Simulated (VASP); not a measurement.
# AlRh (P1) in VASP: notebook, part 2 of 2

VASP 6.6.1. The steps go on from the part before.

## 3. Single point, LDA

Input file INCAR:

```
SYSTEM = AlRh
ALGO     = Normal         ! electronic algorithm
EDIFF    = 1E-6           ! SCF threshold, eV
ENCUT    = 500            ! plane-wave cutoff, eV
GGA_COMPAT= .False.      
ISIF     = 2              ! what is computed and relaxed
ISMEAR   = 1              ! smearing method
LASPH    = .True.         ! aspherical terms in the spheres
LCHARG   = .False.        ! write CHGCAR
LREAL    = .False.        ! projectors in reciprocal space
LWAVE    = .False.        ! write WAVECAR
NBANDS   = 16             ! bands
NELM     = 120            ! most SCF steps
PREC     = Accurate       ! precision mode
SIGMA    = 0.1            ! smearing width, eV
```

Input file KPOINTS:

```
k-points
0
Gamma
  7 7 7
  0 0 0
```

Input file POSCAR:

```
AlRh
1.0
    2.9773200000      0.0000000000      0.0000000000
    0.0000000000      2.9773200000      0.0000000000
    0.0000000000      0.0000000000      2.9773200000
Al Rh
1 1
Direct
    0.0281400000      0.0348000000      0.9901693626
    0.5135800000      0.4083200000      0.4864700000
```

Potentials or basis: VASP PAW LDA potentials, release 64 (Al, Rh_pv).

Launch:

```bash
$ cat potpaw_LDA.64/Al/POTCAR potpaw_LDA.64/Rh_pv/POTCAR > POTCAR
$ mpirun -np 1 vasp_std > vasp.out
```

OUTCAR:

```text
SYSTEM = AlRh
   EDIFF = 1E-6
   ENCUT = 500
   ISIF = 2
   ISMEAR = 1
   LASPH = .True.
   LREAL = .False.
   NELM = 120
   PREC = Accurate

 ion  position               nearest neighbor table
   1  0.028  0.035  0.990-   2 2.35   2 2.36   2 2.40   2 2.42   2 2.78   2 2.80   2 2.83   2 2.84

   2  0.514  0.408  0.486-   1 2.35   1 2.36   1 2.40   1 2.42   1 2.78   1 2.80   1 2.83   1 2.84

  LATTYP: Found a simple cubic cell.
 ALAT       =     2.9773200000

  Lattice vectors:

 A1 = (   2.9773200000,   0.0000000000,   0.0000000000)
 A2 = (   0.0000000000,   2.9773200000,   0.0000000000)
 A3 = (   0.0000000000,   0.0000000000,   2.9773200000)

Analysis of symmetry for initial positions (statically):
=====================================================================
 Subroutine PRICEL returns:
 Original cell was already a primitive cell.

 Routine SETGRP: Setting up the symmetry group for a
 simple cubic supercell.

 Subroutine GETGRP returns: Found  1 space group operations
 (whereof  1 operations were pure point group operations)
 out of a pool of 48 trial point group operations.

The static configuration has the point symmetry C_1 .

[... 161 lines left out ...]
 E-fermi :  11.2945     XC(G=0): -12.8449

 val. band max:       11.2856726575   @ k =   0.2857  -0.4286   0.4286
 cond. band min:      11.6348438610   @ k =   0.0000   0.0000   0.4286
 fundamental gap:      0.3491712035
 Fermi energy:        11.2945138981

 k-point     1 :       0.0000    0.0000    0.0000
  band No.  band energies     occupation
      1     -35.1733      2.00000
      2     -35.1718      2.00000
      3     -35.0669      2.00000
      4       0.6419      2.00000
      5       6.1987      2.00000
      6       6.3689      2.00000
[... 433 lines left out ...]
      3     -35.0566      2.00000
      4       2.4572      2.00000
      5       6.5280      2.00000
      6       6.8412      2.00000
[... 8 lines left out ...]
     15      24.8075      0.00000
     16      26.6107      0.00000

 [... further k-points ...]

------------------------ aborting loop because EDIFF is reached ----------------------------------------

  FORCE on cell =-STRESS in cart. coord.  units (eV):
  Direction    XX          YY          ZZ          XY          YZ          ZX
  --------------------------------------------------------------------------------------
  -------------------------------------------------------------------------------------
  Total        1.1371942      0.0536807      1.1619563      0.4324629      0.1102733      0.0179521
  in kB       69.0348988      3.2587596     70.5381102     26.2532365      6.6942899      1.0898039
  external PRESSURE =      47.6105896 kB  Pullay stress =       0.0000000 kB

 VOLUME and BASIS-vectors are now :
 -----------------------------------------------------------------------------
  energy-cutoff  :      500.00
  volume of cell :       26.39
      direct lattice vectors                 reciprocal lattice vectors
     2.977320000  0.000000000  0.000000000     0.335872530  0.000000000  0.000000000
     0.000000000  2.977320000  0.000000000     0.000000000  0.335872530  0.000000000
     0.000000000  0.000000000  2.977320000     0.000000000  0.000000000  0.335872530

 POSITION                                       TOTAL-FORCE (eV/Angst)
 -----------------------------------------------------------------------------------
      0.08378      0.10361      2.94805        -0.398908     -2.321115     -0.102243
      1.52909      1.21570      1.44838         0.398908      2.321115      0.102243
 -----------------------------------------------------------------------------------
    total drift:                               -0.000141      0.000365      0.000201

  FREE ENERGIE OF THE ION-ELECTRON SYSTEM (eV)
  ---------------------------------------------------
  free  energy   TOTEN  =       -14.6508535430 eV

  energy  without entropy=      -14.6504062760  energy(sigma->0) =      -14.65070445
```

stdout:

```text
POSCAR found type information on POSCAR AlRh
 POSCAR found :  2 types and       2 ions
 scaLAPACK will be used
 LDA part: xc-table for (Slater(with rela. corr.)+CA(PZ))
 , standard interpolation
 POSCAR, INCAR and KPOINTS ok, starting setup
 FFT: planning ... GRIDC
 FFT: planning ... GRID_SOFT
 FFT: planning ... GRID
 WAVECAR not read
 entering main loop
```

It took 37 s on 1 thread of Intel Xeon 6975P-C, shared host; peak memory 0.18 GiB.

What came out:

| Item | Value |
| --- | --- |
| Free energy | -14.6509 eV |
| Pressure | 4.8 GPa |
| Largest force | 2.357 eV/Å |
| Band gap on the k mesh | zero (band 9 reaches 12.48 eV, above the bottom of band 10 at 11.20 eV) |

Forces in eV/Å, atoms in the order of the input:
```
Al  -0.399 -2.321 -0.102
Rh   0.399  2.321  0.102
```

Caveat: forces of over 1 eV/Å act on the atoms, so gaps and moduli don't describe the material at rest.

## 4. Single point, LDA

Input file INCAR:

```
SYSTEM = AlRh
ALGO     = Normal         ! electronic algorithm
EDIFF    = 1E-6           ! SCF threshold, eV
ENCUT    = 500            ! plane-wave cutoff, eV
GGA      = CA             ! functional
GGA_COMPAT= .FALSE.      
ISIF     = 2              ! what is computed and relaxed
ISMEAR   = 1              ! smearing method
LASPH    = .TRUE.         ! aspherical terms in the spheres
LCHARG   = .FALSE.        ! write CHGCAR
LREAL    = .FALSE.        ! projectors in reciprocal space
LWAVE    = .FALSE.        ! write WAVECAR
NBANDS   = 16             ! bands
NELM     = 120            ! most SCF steps
PREC     = Accurate       ! precision mode
SIGMA    = 0.1            ! smearing width, eV
```

Input file KPOINTS:

```
k-points
0
G
  7 7 7
  0 0 0
```

Changes to POSCAR since step 3:

```diff
@@ -8,3 +8,3 @@
 Direct
-    0.0281400000      0.0348000000      0.9901693626
+    0.0281400000      0.0348000000      0.9868106374
     0.5135800000      0.4083200000      0.4864700000
```

Launch:

```bash
$ cat potpaw_LDA.64/Al/POTCAR potpaw_LDA.64/Rh_pv/POTCAR > POTCAR
$ mpirun -np 1 vasp_std > vasp.out
```

Run time: 29 s. Hardware: 1 thread of Intel Xeon 6975P-C, shared host; peak memory 0.18 GiB.

It converged, with:

```
Free energy            : -14.6514 eV
Pressure               : 4.7 GPa
Largest force          : 2.354 eV/Å
Band gap on the k mesh : zero (band 9 reaches 12.48 eV, above the bottom of band 10 at 11.20 eV)
```

Forces on the atoms (eV/Å):
```
Al  -0.399 -2.320 -0.010
Rh   0.399  2.320  0.010
```

Stress tensor (GPa, compression positive):
```
6.89 2.63 0.01
2.63 0.32 0.06
0.01 0.06 7.05
```

Levels at points of the mesh, in eV from the Fermi level:
| k point | band 5 | band 6 | band 7 | band 8 | band 9 | band 10 | band 11 | band 12 | band 13 | band 14 |
| --- | --- | --- | --- | --- | --- | --- | --- | --- | --- | --- |
| (0.00, 0.00, 0.00) | -5.10 | -4.93 | -1.86 | -1.62 | -1.62 | 5.27 | 5.28 | 5.45 | 9.79 | 10.12 |

Caveat: forces of over 1 eV/Å act on the atoms, so gaps and moduli don't describe the material at rest.
